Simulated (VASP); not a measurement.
## Si4IrPd: single point with PBE

Si4IrPd:

```
Si Pd Ir
1.0
     3.96629    0.00000    0.00000
     0.00000    3.96629    0.00000
     0.00000    0.00000    5.32130
Si Pd Ir
4 1 1
Direct
  0.00000 0.50000 0.75029
  0.50000 0.00000 0.75029
  0.00000 0.50000 0.24971
  0.50000 0.00000 0.24971
  0.50000 0.50000 0.50000
  0.00000 0.00000 0.00000
```

```
Program                : VASP 6.6.1
Task                   : single point
Functional             : PBE
Potentials or basis    : VASP PAW PBE potentials, release 64 (Si, Pd, Ir)
Cutoff                 : 500 eV
k mesh                 : 8 × 8 × 6
Occupations            : gaussian, width 0.1 eV
Spin                   : no spin polarisation
Dipole correction      : no
Further INCAR settings : ALGO = Normal; EDIFF = 1e-06; NBANDS = 26
```

```yaml
Pressure: 26.6 GPa
Largest_force: 0.019 eV/Å
Band_gap_on_the_k_mesh: zero (an odd number of electrons rules out a gap without spin polarisation)
```

Forces on the atoms (eV/Å):
```
Si   0.000  0.000 -0.019
Si   0.000  0.000 -0.019
Si   0.000  0.000  0.019
Si   0.000  0.000  0.019
Pd   0.000  0.000  0.000
Ir   0.000  0.000  0.000
```

Levels at points of the mesh, in eV from the Fermi level:
| k point | band 14 | band 15 | band 16 | band 17 | band 18 | band 19 | band 20 | band 21 | band 22 | band 23 |
| --- | --- | --- | --- | --- | --- | --- | --- | --- | --- | --- |
| (0.00, 0.00, 0.00) | -3.57 | -3.53 | -1.38 | 0.82 | 2.90 | 3.04 | 3.04 | 3.45 | 3.45 | 3.53 |
| (0.50, 0.00, 0.00) | -3.19 | -3.09 | -1.73 | -0.85 | -0.12 | 1.13 | 2.58 | 3.05 | 3.29 | 3.59 |
| (0.50, 0.50, 0.00) | -4.46 | -3.93 | -3.78 | -3.40 | -3.20 | 1.88 | 1.88 | 2.90 | 3.72 | 6.65 |
| (0.00, 0.00, 0.50) | -1.51 | -0.77 | -0.77 | -0.69 | -0.68 | -0.43 | 1.23 | 2.58 | 3.50 | 4.60 |
| (0.50, 0.00, 0.50) | -3.75 | -1.43 | -1.26 | -1.19 | -1.07 | 1.14 | 1.14 | 2.74 | 3.75 | 3.88 |
| (0.50, 0.50, 0.50) | -4.02 | -4.02 | -3.39 | -2.63 | -1.11 | 2.80 | 2.80 | 4.13 | 4.13 | 5.75 |

It took 86 s on 1 thread of Intel Xeon 8481C (shared host), peak memory 0.27 GiB.

Caveat: the cell stands under pressure; spin-orbit coupling is left out, which moves the levels of the heavy elements; an odd number of electrons without spin polarisation forces a metal; a magnetic or distorted state may lie lower.
